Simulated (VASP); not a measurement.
# NbN in VASP: single point with PBEsol

Aim: the single point of NbN with PBEsol.

Program: VASP 6.6.1. These are calculated values, not measurements. Logs are shortened: lines on timing, memory, paths and dates and some standing lists are left out, and cuts for length are marked.

## Step 1: The cell of the first run

The cell holds a slab with vacuum, 6 atoms: a = 2.857 Å, b = 2.935 Å, c = 22.931 Å, α = 90.00°, β = 90.00°, γ = 90.00°.

## Step 2: Single point, PBEsol

INCAR

```
ALGO = Normal
DIPOL = 0.5 0.5 0.500
EDIFF = 1E-6
ENCUT = 520
GGA = PS
IDIPOL = 3
ISIF = 2
ISMEAR = 0
LASPH = True
LCHARG = False
LDIPOL = True
LREAL = False
LWAVE = False
NBANDS = 36
NELM = 60
PREC = Accurate
SIGMA = 0.1
```

KPOINTS

```
k-points
0
Gamma
  10 10 1
```

POSCAR

```
NbN
1.0
    2.8565468170      0.0000000000      0.0000000000
    0.0000000000      2.9349692558      0.0000000000
    0.0000000000      0.0000000000     22.9307685147
N Nb
3 3
Direct
    0.0000000000      0.0000000000      0.3706809911
    0.0000000000      0.5000000000      0.4815258559
    0.0000000000      0.0000000000      0.5933780629
    0.5000000000      0.5000000000      0.4076292794
    0.5000000000      0.0000000000      0.5195135231
    0.5000000000      0.5000000000      0.6294452875
```

Potentials or basis: VASP PAW PBE potentials, release 64 (N, Nb_sv).

Started as:

```
cat potpaw_PBE.64/N/POTCAR potpaw_PBE.64/Nb_sv/POTCAR > POTCAR
mpirun -np 1 vasp_std > vasp.out
```

OUTCAR:

```text
EDIFF = 1E-6
   ENCUT = 520
   GGA = PS
   ISIF = 2
   ISMEAR = 0
   LASPH = True
   LREAL = False
   NELM = 60
   PREC = Accurate

 ion  position               nearest neighbor table
   1  0.000  0.000  0.371-   4 2.22   4 2.22   4 2.22   4 2.22
   2  0.000  0.500  0.482-   4 2.22   4 2.22   5 2.23   5 2.23   5 2.23   5 2.23
   3  0.000  0.000  0.593-   6 2.21   6 2.21   6 2.21   6 2.21   5 2.22   5 2.22
   4  0.500  0.500  0.408-   2 2.22   2 2.22   1 2.22   1 2.22   1 2.22   1 2.22   5 2.96   5 2.96

   5  0.500  0.000  0.520-   3 2.22   3 2.22   2 2.23   2 2.23   2 2.23   2 2.23   6 2.92   6 2.92
                             4 2.96   4 2.96
   6  0.500  0.500  0.629-   3 2.21   3 2.21   3 2.21   3 2.21   5 2.92   5 2.92

  LATTYP: Found a simple orthorhombic cell.
 ALAT       =     2.8565468170
 B/A-ratio  =     1.0274535808
 C/A-ratio  =     8.0274436177

  Lattice vectors:

 A1 = (   2.8565468170,   0.0000000000,   0.0000000000)
 A2 = (   0.0000000000,   2.9349692558,   0.0000000000)
 A3 = (   0.0000000000,   0.0000000000,  22.9307685147)

Analysis of symmetry for initial positions (statically):
=====================================================================
 Subroutine PRICEL returns:
 Original cell was already a primitive cell.

 Routine SETGRP: Setting up the symmetry group for a
 simple orthorhombic supercell.

 Subroutine GETGRP returns: Found  4 space group operations
 (whereof  4 operations were pure point group operations)
 out of a pool of  8 trial point group operations.

The static configuration has the point symmetry C_2v.

Analysis of symmetry for dynamics (positions and initial velocities):
=====================================================================
 Subroutine PRICEL returns:
 Original cell was already a primitive cell.

 Routine SETGRP: Setting up the symmetry group for a
 simple orthorhombic supercell.

 Subroutine GETGRP returns: Found  4 space group operations
 (whereof  4 operations were pure point group operations)
 out of a pool of  8 trial point group operations.

The dynamic configuration has the point symmetry C_2v.

 Subroutine INISYM returns: Found  4 space group operations
 (whereof  4 operations are pure point group operations),
 and found     1 'primitive' translations

----------------------------------------------------------------------------------------

                                     Primitive cell

  volume of cell :     192.2487

  direct lattice vectors                    reciprocal lattice vectors
     2.856546817  0.000000000  0.000000000     0.350073030  0.000000000  0.000000000
     0.000000000  2.934969256  0.000000000     0.000000000  0.340719072  0.000000000
     0.000000000  0.000000000 22.930768515     0.000000000  0.000000000  0.043609528

  length of vectors
     2.856546817  2.934969256 22.930768515     0.350073030  0.340719072  0.043609528

  position of ions in fractional coordinates (direct lattice)
     0.000000000  0.000000000  0.370680991
     0.000000000  0.500000000  0.481525856
     0.000000000  0.000000000  0.593378063
     0.500000000  0.500000000  0.407629279
     0.500000000  0.000000000  0.519513523
     0.500000000  0.500000000  0.629445287

  ion indices of the primitive-cell ions
   primitive index   ion index
                 1           1
                 2           2
                 3           3
                 4           4
                 5           5
                 6           6

----------------------------------------------------------------------------------------

 KPOINTS: k-points

Automatic generation of k-mesh.
 Grid dimensions read from file:
 generate k-points for:   10   10    1

 Generating k-lattice:

  Cartesian coordinates                     Fractional coordinates (reciprocal lattice)
     0.035007303  0.000000000  0.000000000     0.100000000  0.000000000  0.000000000
     0.000000000  0.034071907  0.000000000     0.000000000  0.100000000  0.000000000
     0.000000000  0.000000000  0.043609528     0.000000000  0.000000000  1.000000000

  Length of vectors
     0.035007303  0.034071907  0.043609528

  Shift w.r.t. Gamma in fractional coordinates (k-lattice)
     0.000000000  0.000000000  0.000000000

 Subroutine IBZKPT returns following result:
 ===========================================

 Found     36 irreducible k-points:

 Following reciprocal coordinates:
            Coordinates               Weight
  0.000000  0.000000  0.000000      1.000000
  0.100000  0.000000  0.000000      2.000000
  0.200000  0.000000  0.000000      2.000000
  0.300000  0.000000  0.000000      2.000000
  0.400000  0.000000  0.000000      2.000000
  0.500000  0.000000  0.000000      1.000000
[... 16 lines left out ...]
  0.400000  0.300000  0.000000      4.000000
  0.500000  0.300000  0.000000      2.000000
 [... further k-points ...]
   k-points           NKPTS =     36   k-points in BZ     NKDIM =     36   number of bands    NBANDS=     36
   number of dos      NEDOS =    301   number of ions     NIONS =      6
   total plane-waves  NPLWV = 103680
   dimension x,y,z NGX =    24 NGY =   24 NGZ =  180
   dimension x,y,z NGXF=    48 NGYF=   48 NGZF=  360
   ions per type =               3   3
   NGX,Y,Z   is equivalent  to a cutoff of  13.97, 13.59, 13.05 a.u.
   NGXF,Y,Z  is equivalent  to a cutoff of  27.94, 27.19, 26.10 a.u.
 SYSTEM =  unknown system
   PREC   = accura    normal or accurate (medium, high low for compatibility)
   ISTART =      0    job   : 0-new  1-cont  2-samecut
   ICHARG =      2    charge: 1-file 2-atom 10-const
   ISPIN  =      1    spin polarized calculation?
   LNONCOLLINEAR =      F non collinear calculations
   LSORBIT =      F    spin-orbit coupling
   LASPH  =      T    aspherical Exc in radial PAW
   ENCUT  =  520.0 eV  38.22 Ry    6.18 a.u.   5.31  5.46 42.64*2*pi/ulx,y,z
   NELM   =     60;   NELMIN=  2; NELMDL= -5     # of ELM steps
   EDIFF  = 0.1E-05   stopping-criterion for ELM
   LREAL  =      F    real-space projection
   EDIFFG = 0.1E-04   stopping-criterion for IOM
   NSW    =      0    number of steps for IOM
   IBRION =     -1    ionic relax: 0-MD 1-quasi-New 2-CG
   NFREE  =      0    steps in history (QN), initial steepest desc. (CG)
   ISIF   =      2    stress and relaxation
   ISYM   =      2    0-nonsym 1-usesym 2-fastsym
   POTIM  = 0.5000    time-step for ionic-motion
   TEBEG  =    0.0;   TEEND  =   0.0 temperature during run
   PSTRESS=    0.0 pullay stress
   NELECT =      54.0000    total number of electrons
   NUPDOWN=      -1.0000    fix difference up-down
   EMIN   =  10.00;   EMAX   =-10.00  energy-range for DOS
   EFERMI =   0.00;   METHOD = LEGACY
   ISMEAR =     0;   SIGMA  =   0.10  broadening in eV -4-tet -1-fermi 0-gaus
   EFERMI_NEDOS =   21; number of points for ismear=-14 and -15
   IALGO  =     38    algorithm
   IMIX   =      4    mixing-type and parameters
     AMIX     =   0.40;   BMIX     =  1.00
     AMIX_MAG =   1.60;   BMIX_MAG =  1.00
  volume/ion in A,a.u.               =      32.04       216.23
  Fermi-wavevector in a.u.,A,eV,Ry     =   1.072140  2.026051 15.639688  1.149485
  Thomas-Fermi vector in A             =   2.207901
   LORBIT       =      0    0 simple, 1 ext, 2 COOP (PROOUT), +10 PAW based schemes
   GGA     = PS    functional components
   LHFCALC =     F    Hartree Fock is set to
   AEXX    =    0.0000 exact exchange contribution
   IVDW    =     0    specifies the selected vdW correction
   LEPSILON=     F    determine dielectric tensor
   LRPA    =     F    only Hartree local field effects (RPA)
 non-spin polarized calculation
 Gauss-broadening in eV      SIGMA  =   0.10
  energy-cutoff  :      520.00
  volume of cell :      192.25
 maximum number of plane-waves:      5225
 NGX is ok and might be reduce to    24
   NGX = 11   NGY = 11   NGZ = 85

 dipolmoment           0.000000      0.000000      0.001126 electrons x Angstroem

 number of electron      53.9999995 magnetization

 dipolmoment           0.000000      0.000000     -0.054789 electrons x Angstroem

 Free energy of the ion-electron system (eV)
  ---------------------------------------------------
  ext. energy  EPLUGINS =         0.00000000
  ---------------------------------------------------
  free energy    TOTEN  =       -63.33474663 eV

  energy without entropy =      -63.31674221  energy(sigma->0) =      -63.32574442

 E-fermi :   0.3100     XC(G=0):  -5.3791

 val. band max:        0.3084344123   @ k =   0.3000   0.1000   0.0000
 cond. band min:       0.3423073461   @ k =   0.0000   0.5000   0.0000
 fundamental gap:      0.0338729338
 Fermi energy:         0.3100084095

 k-point     1 :       0.0000    0.0000    0.0000
  band No.  band energies     occupation
      1     -54.9377      2.00000
      2     -54.8282      2.00000
      3     -54.7521      2.00000
      4     -31.4936      2.00000
      5     -31.0579      2.00000
      6     -30.7445      2.00000
[... 28 lines left out ...]
     35       3.8540      0.00000
     36       4.2942      0.00000

 k-point     2 :       0.1000    0.0000    0.0000
  band No.  band energies     occupation
      1     -54.9266      2.00000
      2     -54.8171      2.00000
      3     -54.7415      2.00000
      4     -31.4740      2.00000
      5     -31.0452      2.00000
      6     -30.7328      2.00000
[... 28 lines left out ...]
     35       3.9422      0.00000
     36       4.4817      0.00000

 k-point     3 :       0.2000    0.0000    0.0000
  band No.  band energies     occupation
      1     -54.8975      2.00000
      2     -54.7881      2.00000
      3     -54.7134      2.00000
      4     -31.4226      2.00000
      5     -31.0475      2.00000
      6     -30.9672      2.00000
[... 28 lines left out ...]
     35       3.6919      0.00000
     36       4.9849      0.00000

 k-point     4 :       0.3000    0.0000    0.0000
  band No.  band energies     occupation
      1     -54.8612      2.00000
      2     -54.7519      2.00000
      3     -54.6785      2.00000
      4     -31.3819      2.00000
      5     -31.3417      2.00000
      6     -31.1993      2.00000
[... 28 lines left out ...]
     35       3.7829      0.00000
     36       4.8593      0.00000

 k-point     5 :       0.4000    0.0000    0.0000
  band No.  band energies     occupation
      1     -54.8316      2.00000
      2     -54.7224      2.00000
      3     -54.6500      2.00000
      4     -31.6340      2.00000
      5     -31.4622      2.00000
      6     -31.2952      2.00000
[... 655 lines left out ...]
 k-point    22 :       0.3000    0.3000    0.0000
  band No.  band energies     occupation
      1     -54.7957      2.00000
      2     -54.6903      2.00000
      3     -54.6442      2.00000
      4     -31.3395      2.00000
      5     -31.2411      2.00000
      6     -31.1631      2.00000
[... 28 lines left out ...]
     35       4.6422      0.00000
     36       5.0363      0.00000

 k-point    23 :       0.4000    0.3000    0.0000
  band No.  band energies     occupation
      1     -54.7673      2.00000
      2     -54.6615      2.00000
      3     -54.6162      2.00000
      4     -31.4787      2.00000
      5     -31.3682      2.00000
      6     -31.2718      2.00000
[... 28 lines left out ...]
     35       4.8206      0.00000
     36       5.4126      0.00000

 k-point    24 :       0.5000    0.3000    0.0000
  band No.  band energies     occupation
      1     -54.7564      2.00000
      2     -54.6504      2.00000
      3     -54.6055      2.00000
      4     -31.5702      2.00000
      5     -31.4571      2.00000
      6     -31.2893      2.00000
[... 28 lines left out ...]
     35       5.1806      0.00000
     36       5.2144      0.00000

 [... further k-points ...]

------------------------ aborting loop because EDIFF is reached ----------------------------------------

 vacuum level on the upper side and lower side of the slab       (xc-potential included)        -0.732         0.424

  FORCE on cell =-STRESS in cart. coord.  units (eV):
  Direction    XX          YY          ZZ          XY          YZ          ZX
  --------------------------------------------------------------------------------------
  -------------------------------------------------------------------------------------
  Total       -6.4905166     -7.6658906     -2.3800576      0.0000000      0.0000000      0.0000000
  in kB      -54.0911650    -63.8865866    -19.8351064      0.0000000      0.0000000      0.0000000
  external PRESSURE =     -45.9376193 kB  Pullay stress =       0.0000000 kB

 VOLUME and BASIS-vectors are now :
 -----------------------------------------------------------------------------
  energy-cutoff  :      520.00
  volume of cell :      192.25
      direct lattice vectors                 reciprocal lattice vectors
     2.856546817  0.000000000  0.000000000     0.350073030  0.000000000  0.000000000
     0.000000000  2.934969256  0.000000000     0.000000000  0.340719072  0.000000000
     0.000000000  0.000000000 22.930768515     0.000000000  0.000000000  0.043609528

 POSITION                                       TOTAL-FORCE (eV/Angst)
 -----------------------------------------------------------------------------------
      0.00000      0.00000      8.50000         0.000000      0.000000      3.038551
      0.00000      1.46748     11.04176         0.000000      0.000000      0.202963
      0.00000      0.00000     13.60662         0.000000      0.000000      0.005877
      1.42827      1.46748      9.34725         0.000000      0.000000     -3.227431
      1.42827      0.00000     11.91284         0.000000      0.000000     -0.001145
      1.42827      1.46748     14.43366         0.000000      0.000000     -0.018816
 -----------------------------------------------------------------------------------
    total drift:                                0.000000     -0.000000     -0.000627

  FREE ENERGIE OF THE ION-ELECTRON SYSTEM (eV)
  ---------------------------------------------------
  free  energy   TOTEN  =       -63.3347466314 eV

  energy  without entropy=      -63.3167422140  energy(sigma->0) =      -63.32574442

 vacuum level on the upper side and lower side of the slab         5.462         6.654
```

Run time: 16 min. Hardware: 1 thread of Intel Xeon 8259CL, shared host; peak memory 0.43 GiB.

What came out:

```
Free energy            : -63.3347 eV
Largest force          : 3.227 eV/Å
Band gap on the k mesh : zero (bands 27 and 28 overlap by 2.14 eV)
```

Forces in eV/Å, atoms in the order of the input:
```
N    0.000  0.000  3.039
N    0.000  0.000  0.203
N    0.000  0.000  0.006
Nb   0.000  0.000 -3.227
Nb   0.000  0.000 -0.001
Nb   0.000  0.000 -0.019
```

Caveat: the PAW data sets were made with another functional, which shifts forces and pressure a little.
